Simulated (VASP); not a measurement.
# PbS in VASP: further runs

The runs below take PbS through single point, with PBE+D3(BJ).

Everything below comes from runs of VASP 6.6.1. Logs are shortened: lines on timing, memory, paths and dates and some standing lists are left out, and cuts for length are marked.

### 1 The cell of the first run

The cell holds a slab with vacuum, 24 atoms: a = 8.392 Å, b = 8.392 Å, c = 21.934 Å, α = 90.00°, β = 90.00°, γ = 90.00°.

### 2 Single point, PBE+D3(BJ)

The input, INCAR:

```
PREC     = Accurate       # precision mode
ENCUT    = 520            # plane-wave cutoff, eV
EDIFF    = 1E-6           # SCF threshold, eV
ISMEAR   = 0              # smearing method
SIGMA    = 0.05           # smearing width, eV
LREAL    = Auto         
LASPH    = True           # aspherical terms in the spheres
NELM     = 60             # most SCF steps
ALGO     = Normal         # electronic algorithm
ISIF     = 2              # what is computed and relaxed
LWAVE    = False          # write WAVECAR
LCHARG   = False          # write CHGCAR
LDIPOL   = True         
IDIPOL   = 3            
DIPOL    = 0.5 0.5 0.496
GGA      = PE             # functional
IVDW     = 12             # dispersion correction
NBANDS   = 138            # bands
```

The input, KPOINTS:

```
Automatic mesh
0
Gamma
  2 2 1
```

The input, POSCAR:

```
PbS
1.0
    8.3923151141      0.0000000000      0.0000000000
    0.0000000000      8.3923151141      0.0000000000
    0.0000000000      0.0000000000     21.9342629270
Pb S
12 12
Direct
    0.2500000000      0.2500000000      0.3647261833
    0.2500000000      0.7500000000      0.3647261833
    0.7500000000      0.2500000000      0.3647261833
    0.7500000000      0.7500000000      0.3647261833
    0.5000000000      0.5000000000      0.4960521744
    0.5000000000      0.0000000000      0.4960521744
    0.0000000000      0.5000000000      0.4960521744
    0.0000000000      0.0000000000      0.4960521744
    0.7500000000      0.7500000000      0.6264041471
    0.7500000000      0.2500000000      0.6264041471
    0.2500000000      0.7500000000      0.6264041471
    0.2500000000      0.2500000000      0.6264041471
    0.5000000000      0.5000000000      0.3647261833
    0.5000000000      0.0000000000      0.3647261833
    0.0000000000      0.5000000000      0.3647261833
    0.0000000000      0.0000000000      0.3647261833
    0.7500000000      0.7500000000      0.4958837614
    0.7500000000      0.2500000000      0.4958837614
    0.2500000000      0.7500000000      0.4958837614
    0.2500000000      0.2500000000      0.4958837614
    0.0000000000      0.0000000000      0.6271818103
    0.0000000000      0.5000000000      0.6271818103
    0.5000000000      0.0000000000      0.6271818103
    0.5000000000      0.5000000000      0.6271818103
```

Potentials or basis: VASP PAW PBE potentials, release 64 (Pb_d, S).

On the command line:

```sh
cat potpaw_PBE.64/Pb_d/POTCAR potpaw_PBE.64/S/POTCAR > POTCAR
mpirun -np 4 vasp_std > vasp.out
```

OUTCAR:

```text
PREC = Accurate
   ENCUT = 520
   EDIFF = 1E-6
   ISMEAR = 0
   LREAL = Auto
   LASPH = True
   NELM = 60
   ISIF = 2
   GGA = PE
   IVDW = 12
 IVDW          = 12

 ion  position               nearest neighbor table
   1  0.250  0.250  0.365-  20 2.88  14 2.97  15 2.97  16 2.97  13 2.97   6 4.14   7 4.14   8 4.14
                             5 4.14
   2  0.250  0.750  0.365-  19 2.88  14 2.97  15 2.97  16 2.97  13 2.97   6 4.14   7 4.14   8 4.14
                             5 4.14
   3  0.750  0.250  0.365-  18 2.88  14 2.97  15 2.97  16 2.97  13 2.97   6 4.14   7 4.14   8 4.14
                             5 4.14
   4  0.750  0.750  0.365-  17 2.88  14 2.97  15 2.97  16 2.97  13 2.97   6 4.14   7 4.14   8 4.14
                             5 4.14
   5  0.500  0.500  0.496-  24 2.88  13 2.88  18 2.97  19 2.97  20 2.97  17 2.97  11 4.12  12 4.12
                             9 4.12  10 4.12   3 4.14   4 4.14   1 4.14   2 4.14
   6  0.500  0.000  0.496-  23 2.88  14 2.88  18 2.97  19 2.97  20 2.97  17 2.97  11 4.12  12 4.12
                             9 4.12  10 4.12   3 4.14   4 4.14   1 4.14   2 4.14
   7  0.000  0.500  0.496-  22 2.88  15 2.88  18 2.97  19 2.97  20 2.97  17 2.97  11 4.12  12 4.12
                             9 4.12  10 4.12   3 4.14   4 4.14   1 4.14   2 4.14
   8  0.000  0.000  0.496-  21 2.88  16 2.88  18 2.97  19 2.97  20 2.97  17 2.97  11 4.12  12 4.12
                             9 4.12  10 4.12   3 4.14   4 4.14   1 4.14   2 4.14
   9  0.750  0.750  0.626-  17 2.86  21 2.97  22 2.97  23 2.97  24 2.97   6 4.12   7 4.12   8 4.12
[... 26 lines left out ...]
 A1 = (   8.3923151141,   0.0000000000,   0.0000000000)
 A2 = (   0.0000000000,   8.3923151141,   0.0000000000)
 A3 = (   0.0000000000,   0.0000000000,  21.9342629270)

Analysis of symmetry for initial positions (statically):
=====================================================================
 Subroutine PRICEL returns following result:

  LATTYP: Found a simple tetragonal cell.
 ALAT       =     4.1961575571
 C/A-ratio  =     5.2272257723

  Lattice vectors:

 A1 = (   4.1961575571,   0.0000000000,   0.0000000000)
 A2 = (   0.0000000000,   4.1961575571,   0.0000000000)
 A3 = (   0.0000000000,   0.0000000000,  21.9342629270)

   4 primitive cells build up your supercell.

 Routine SETGRP: Setting up the symmetry group for a
 simple tetragonal supercell.

 Subroutine GETGRP returns: Found  8 space group operations
 (whereof  8 operations were pure point group operations)
 out of a pool of 16 trial point group operations.

The static configuration has the point symmetry C_4v.

Analysis of symmetry for dynamics (positions and initial velocities):
=====================================================================
 Subroutine PRICEL returns following result:

  LATTYP: Found a simple tetragonal cell.
 ALAT       =     4.1961575571
 C/A-ratio  =     5.2272257723

  Lattice vectors:

 A1 = (   4.1961575571,   0.0000000000,   0.0000000000)
 A2 = (   0.0000000000,   4.1961575571,   0.0000000000)
 A3 = (   0.0000000000,   0.0000000000,  21.9342629270)

   4 primitive cells build up your supercell.

 Routine SETGRP: Setting up the symmetry group for a
 simple tetragonal supercell.

 Subroutine GETGRP returns: Found  8 space group operations
 (whereof  8 operations were pure point group operations)
 out of a pool of 16 trial point group operations.

The dynamic configuration has the point symmetry C_4v.

 Subroutine INISYM returns: Found  8 space group operations
 (whereof  8 operations are pure point group operations),
 and found     4 'primitive' translations

----------------------------------------------------------------------------------------

                                     Primitive cell

  volume of cell :     386.2128

  direct lattice vectors                    reciprocal lattice vectors
     4.196157557  0.000000000  0.000000000     0.238313263  0.000000000  0.000000000
     0.000000000  4.196157557  0.000000000     0.000000000  0.238313263  0.000000000
     0.000000000  0.000000000 21.934262927     0.000000000  0.000000000  0.045590773

  length of vectors
     4.196157557  4.196157557 21.934262927     0.238313263  0.238313263  0.045590773

  position of ions in fractional coordinates (direct lattice)
     0.500000000  0.500000000  0.364726183
     0.000000000  0.000000000  0.496052174
     0.500000000  0.500000000  0.626404147
     0.000000000  0.000000000  0.364726183
     0.500000000  0.500000000  0.495883761
     0.000000000  0.000000000  0.627181810

  ion indices of the primitive-cell ions
   primitive index   ion index
                 1           1
                 2           5
                 3          12
                 4          13
                 5          20
                 6          21

----------------------------------------------------------------------------------------

 KPOINTS: Automatic mesh

Automatic generation of k-mesh.
 Grid dimensions read from file:
 generate k-points for:    2    2    1

 Generating k-lattice:

  Cartesian coordinates                     Fractional coordinates (reciprocal lattice)
     0.059578316  0.000000000  0.000000000     0.500000000  0.000000000  0.000000000
     0.000000000  0.059578316  0.000000000     0.000000000  0.500000000  0.000000000
     0.000000000  0.000000000  0.045590773     0.000000000  0.000000000  1.000000000

  Length of vectors
     0.059578316  0.059578316  0.045590773

  Shift w.r.t. Gamma in fractional coordinates (k-lattice)
     0.000000000  0.000000000  0.000000000

 Subroutine IBZKPT returns following result:
 ===========================================

 Found      3 irreducible k-points:

 Following reciprocal coordinates:
            Coordinates               Weight
  0.000000  0.000000  0.000000      1.000000
  0.500000  0.000000  0.000000      2.000000
  0.500000  0.500000  0.000000      1.000000
   k-points           NKPTS =      3   k-points in BZ     NKDIM =      3   number of bands    NBANDS=    140
   number of dos      NEDOS =    301   number of ions     NIONS =     24
   total plane-waves  NPLWV = 688128
   dimension x,y,z NGX =    64 NGY =   64 NGZ =  168
   dimension x,y,z NGXF=   128 NGYF=  128 NGZF=  336
   ions per type =              12  12
   NGX,Y,Z   is equivalent  to a cutoff of  12.68, 12.68, 12.73 a.u.
   NGXF,Y,Z  is equivalent  to a cutoff of  25.36, 25.36, 25.47 a.u.
 SYSTEM =  unknown system
   PREC   = accura    normal or accurate (medium, high low for compatibility)
   ISTART =      0    job   : 0-new  1-cont  2-samecut
   ICHARG =      2    charge: 1-file 2-atom 10-const
   ISPIN  =      1    spin polarized calculation?
   LNONCOLLINEAR =      F non collinear calculations
   LSORBIT =      F    spin-orbit coupling
   LASPH  =      T    aspherical Exc in radial PAW
   ENCUT  =  520.0 eV  38.22 Ry    6.18 a.u.  15.60 15.60 40.78*2*pi/ulx,y,z
   NELM   =     60;   NELMIN=  2; NELMDL= -5     # of ELM steps
   EDIFF  = 0.1E-05   stopping-criterion for ELM
   LREAL  =      T    real-space projection
   EDIFFG = 0.1E-04   stopping-criterion for IOM
   NSW    =      0    number of steps for IOM
   IBRION =     -1    ionic relax: 0-MD 1-quasi-New 2-CG
   NFREE  =      0    steps in history (QN), initial steepest desc. (CG)
   ISIF   =      2    stress and relaxation
   ISYM   =      2    0-nonsym 1-usesym 2-fastsym
   POTIM  = 0.5000    time-step for ionic-motion
   TEBEG  =    0.0;   TEEND  =   0.0 temperature during run
   PSTRESS=    0.0 pullay stress
   NELECT =     240.0000    total number of electrons
   NUPDOWN=      -1.0000    fix difference up-down
   EMIN   =  10.00;   EMAX   =-10.00  energy-range for DOS
   EFERMI =   0.00;   METHOD = LEGACY
   ISMEAR =     0;   SIGMA  =   0.05  broadening in eV -4-tet -1-fermi 0-gaus
   EFERMI_NEDOS =   21; number of points for ismear=-14 and -15
   IALGO  =     38    algorithm
   IMIX   =      4    mixing-type and parameters
     AMIX     =   0.40;   BMIX     =  1.00
     AMIX_MAG =   1.60;   BMIX_MAG =  1.00
  volume/ion in A,a.u.               =      64.37       434.38
  Fermi-wavevector in a.u.,A,eV,Ry     =   0.880068  1.663088 10.537987  0.774520
  Thomas-Fermi vector in A             =   2.000378
   LORBIT       =      0    0 simple, 1 ext, 2 COOP (PROOUT), +10 PAW based schemes
   GGA     = PE    functional components
   LHFCALC =     F    Hartree Fock is set to
   AEXX    =    0.0000 exact exchange contribution
   IVDW    =    12    specifies the selected vdW correction
   LEPSILON=     F    determine dielectric tensor
   LRPA    =     F    only Hartree local field effects (RPA)
 non-spin polarized calculation
 Gauss-broadening in eV      SIGMA  =   0.05
  energy-cutoff  :      520.00
  volume of cell :     1544.85
 maximum number of plane-waves:     41604
 NGX is ok and might be reduce to    64

 dipolmoment           0.000000      0.000000     -0.000007 electrons x Angstroem

 number of electron     240.0000006 magnetization

 dipolmoment           0.000000      0.000000      0.013093 electrons x Angstroem

 Free energy of the ion-electron system (eV)
  ---------------------------------------------------
  ext. energy  EPLUGINS =         0.00000000
  ---------------------------------------------------
  free energy    TOTEN  =      -103.02152767 eV

  energy without entropy =     -103.02152767  energy(sigma->0) =     -103.02152767

 E-fermi :  -0.1107     XC(G=0):  -4.4614

 val. band max:       -0.3919554234   @ k =   0.0000   0.0000   0.0000
 cond. band min:       0.6147905847   @ k =   0.0000   0.0000   0.0000
 fundamental gap:      1.0067460081
 Fermi energy:        -0.1106782264

 k-point     1 :       0.0000    0.0000    0.0000
  band No.  band energies     occupation
      1     -17.1921      2.00000
      2     -17.1588      2.00000
      3     -17.1526      2.00000
      4     -17.1526      2.00000
      5     -17.1496      2.00000
      6     -17.1274      2.00000
[... 394 lines left out ...]
    131       2.1107      0.00000
    132       2.1107      0.00000
 [bands above 132 left out]

------------------------ aborting loop because EDIFF is reached ----------------------------------------

 vacuum level on the upper side and lower side of the slab       (xc-potential included)        -0.083        -0.117

 Edisp (eV)   -6.35100

 E8    (eV) :    -2.9614

  FORCE on cell =-STRESS in cart. coord.  units (eV):
  Direction    XX          YY          ZZ          XY          YZ          ZX
  --------------------------------------------------------------------------------------
  -------------------------------------------------------------------------------------
  Total      -2.85628    -2.85628    -0.45195     0.00000     0.00000     0.00000
  in kB      -2.96227    -2.96227    -0.46872     0.00000     0.00000     0.00000
  external pressure =       -2.13 kB  Pullay stress =        0.00 kB

 VOLUME and BASIS-vectors are now :
 -----------------------------------------------------------------------------
  energy-cutoff  :      520.00
  volume of cell :     1544.85
      direct lattice vectors                 reciprocal lattice vectors
     8.392315114  0.000000000  0.000000000     0.119156632  0.000000000  0.000000000
     0.000000000  8.392315114  0.000000000     0.000000000  0.119156632  0.000000000
     0.000000000  0.000000000 21.934262927     0.000000000  0.000000000  0.045590773

 POSITION                                       TOTAL-FORCE (eV/Angst)
 -----------------------------------------------------------------------------------
      2.09808      2.09808      8.00000        -0.000000     -0.000000      0.036287
      2.09808      6.29424      8.00000        -0.000000      0.000000      0.036287
      6.29424      2.09808      8.00000         0.000000     -0.000000      0.036287
      6.29424      6.29424      8.00000         0.000000     -0.000000      0.036287
      4.19616      4.19616     10.88054        -0.000000      0.000000     -0.005127
      4.19616      0.00000     10.88054        -0.000000      0.000000     -0.005127
[... 16 lines left out ...]
      4.19616      0.00000     13.75677        -0.000000      0.000000      0.003488
      4.19616      4.19616     13.75677        -0.000000      0.000000      0.003488
 -----------------------------------------------------------------------------------
    total drift:                                0.000000      0.000000     -0.000998

  FREE ENERGIE OF THE ION-ELECTRON SYSTEM (eV)
  ---------------------------------------------------
  free  energy   TOTEN  =      -109.3725297338 eV

  energy  without entropy=     -109.3725297338  energy(sigma->0) =     -109.37252973

 vacuum level on the upper side and lower side of the slab         3.930         3.896
```

Run time: 5.7 min. Hardware: 4 MPI ranks of Intel Xeon 6975P-C (Granite Rapids), shared host; peak memory 0.55 GiB.

What came out:

```
Free energy                : -109.3725 eV
Largest force              : 0.036 eV/Å
Band gap on the k mesh     : 1.01 eV
Dispersion energy per atom : -0.265 eV
```

Forces in eV/Å, atoms in the order of the input:
```
Pb   0.000  0.000  0.036
Pb   0.000  0.000  0.036
Pb   0.000  0.000  0.036
Pb   0.000  0.000  0.036
Pb   0.000  0.000 -0.005
Pb   0.000  0.000 -0.005
Pb   0.000  0.000 -0.005
Pb   0.000  0.000 -0.005
Pb   0.000  0.000  0.001
Pb   0.000  0.000  0.001
Pb   0.000  0.000  0.001
Pb   0.000  0.000  0.001
S    0.000  0.000 -0.013
S    0.000  0.000 -0.013
S    0.000  0.000 -0.013
S    0.000  0.000 -0.013
S    0.000  0.000 -0.023
S    0.000  0.000 -0.023
S    0.000  0.000 -0.023
S    0.000  0.000 -0.023
S    0.000  0.000  0.003
S    0.000  0.000  0.003
S    0.000  0.000  0.003
S    0.000  0.000  0.003
```

Levels at points of the mesh, in eV from the valence-band top:
| k point | band 116 | band 117 | band 118 | band 119 | band 120 | band 121 | band 122 | band 123 | band 124 | band 125 |
| --- | --- | --- | --- | --- | --- | --- | --- | --- | --- | --- |
| (0.00, 0.00, 0.00) | -0.30 | -0.02 | -0.02 | 0.00 | 0.00 | 1.01 | 1.01 | 1.14 | 1.14 | 1.67 |
| (0.50, 0.00, 0.00) | -1.15 | -0.81 | -0.81 | -0.64 | -0.64 | 1.61 | 1.61 | 1.83 | 1.83 | 2.62 |
| (0.50, 0.50, 0.00) | -0.67 | -0.52 | -0.52 | -0.52 | -0.52 | 1.76 | 1.76 | 1.76 | 1.76 | 2.11 |

Caveat: spin-orbit coupling is left out, which moves the levels of the heavy elements.

### 3 Single point, PBE+D3(BJ)

This run uses another cell than the first one.

The input, INCAR:

```
SYSTEM = PbS
PREC = Accurate ; ENCUT = 520
EDIFF = 1E-6 ; ISMEAR = 0
SIGMA = 0.05 ; LREAL = Auto
LASPH = .True. ; NELM = 80
ALGO = Normal ; ISIF = 2
LWAVE = .False. ; LCHARG = .True.
LDIPOL = .True. ; IDIPOL = 3
DIPOL = 0.5 0.5 0.443 ; GGA = PE
IVDW = 12 ; LELF = .True.
LVHAR = .True. ; LVACPOTAV = .True.
NBANDS = 138
```

The input, KPOINTS:

```
Automatic mesh
0
Gamma
  2 2 1
  0 0 0
```

The input, POSCAR:

```
PbS
1.0
    8.3923151141      0.0000000000      0.0000000000
    0.0000000000      8.3923151141      0.0000000000
    0.0000000000      0.0000000000     24.5404629270
Pb S
12 12
Direct
    0.2500000000      0.2500000000      0.3259922205
    0.2500000000      0.7500000000      0.3259922205
    0.7500000000      0.2500000000      0.3259922205
    0.7500000000      0.7500000000      0.3259922205
    0.5004697318      0.4971021722      0.4420517323
    0.5004967790     -0.0001733604      0.4422159012
    0.0004503740      0.4998775608      0.4422697540
    0.0004132640     -0.0029284666      0.4419852514
    0.7476490435      0.7379930021      0.5592863614
    0.7567801950      0.2437533592      0.5607649587
    0.2571071583      0.7432785964      0.5607181597
    0.2477180518      0.2382513676      0.5592380440
    0.5000000000      0.5000000000      0.3259922205
    0.5000000000      0.0000000000      0.3259922205
    0.0000000000      0.5000000000      0.3259922205
    0.0000000000      0.0000000000      0.3259922205
    0.7489475924      0.7502176094      0.4420740536
    0.7507282286      0.2500673327      0.4395500731
    0.2507792404      0.7500515831      0.4395372805
    0.2490075541      0.2502338495      0.4420626716
    0.0054831783      0.0098662164      0.5632609962
   -0.0055391855      0.5144758560      0.5631987615
    0.4942879275      0.0142401238      0.5630061869
    0.5056695115      0.5094914784      0.5633857311
```

Potentials or basis: VASP PAW PBE potentials, release 64 (Pb_d, S).

On the command line:

```sh
cat potpaw_PBE.64/Pb_d/POTCAR potpaw_PBE.64/S/POTCAR > POTCAR
mpirun -np 4 vasp_std > vasp.out
```

Run time: 9 min. Hardware: 4 MPI ranks of Intel Xeon 6975P-C (Granite Rapids), shared host; peak memory 0.62 GiB.

The run converged. Its results:

| Item | Value |
| --- | --- |
| Free energy | -109.3295 eV |
| Largest force | 0.268 eV/Å |
| Band gap on the k mesh | 0.85 eV |
| Dispersion energy per atom | -0.264 eV |

Forces on the atoms (eV/Å):
```
Pb  -0.004 -0.039 -0.007
Pb   0.014 -0.025 -0.133
Pb   0.013 -0.024 -0.132
Pb  -0.005 -0.040 -0.007
Pb  -0.004  0.013  0.095
Pb  -0.002 -0.006  0.089
Pb   0.001 -0.007  0.084
Pb  -0.001  0.017  0.111
Pb   0.064  0.020  0.085
Pb  -0.038 -0.085 -0.080
Pb  -0.048 -0.065 -0.078
Pb   0.054  0.001  0.084
S    0.007  0.028  0.032
S   -0.013  0.042  0.023
S   -0.014  0.043  0.030
S    0.006  0.028  0.025
S    0.002  0.002 -0.075
S    0.015 -0.003  0.267
S    0.015 -0.006  0.267
S   -0.001  0.004 -0.077
S   -0.063  0.064 -0.156
S    0.033 -0.021 -0.148
S    0.037 -0.014 -0.140
S   -0.067  0.069 -0.159
```

Levels at points of the mesh, in eV from the valence-band top:
```tsv
k point	band 117	band 118	band 119	band 120	band 121	band 122	band 123	band 124
(0.00, 0.00, 0.00)	-0.22	-0.19	-0.10	0.00	0.85	0.90	1.09	1.13
(0.50, 0.00, 0.00)	-0.92	-0.92	-0.80	-0.80	1.53	1.54	1.75	1.75
(0.00, 0.50, 0.00)	-0.90	-0.90	-0.80	-0.79	1.52	1.52	1.76	1.76
(0.50, 0.50, 0.00)	-0.65	-0.64	-0.62	-0.59	1.62	1.63	1.68	1.69
```

Caveat: spin-orbit coupling is left out, which moves the levels of the heavy elements.
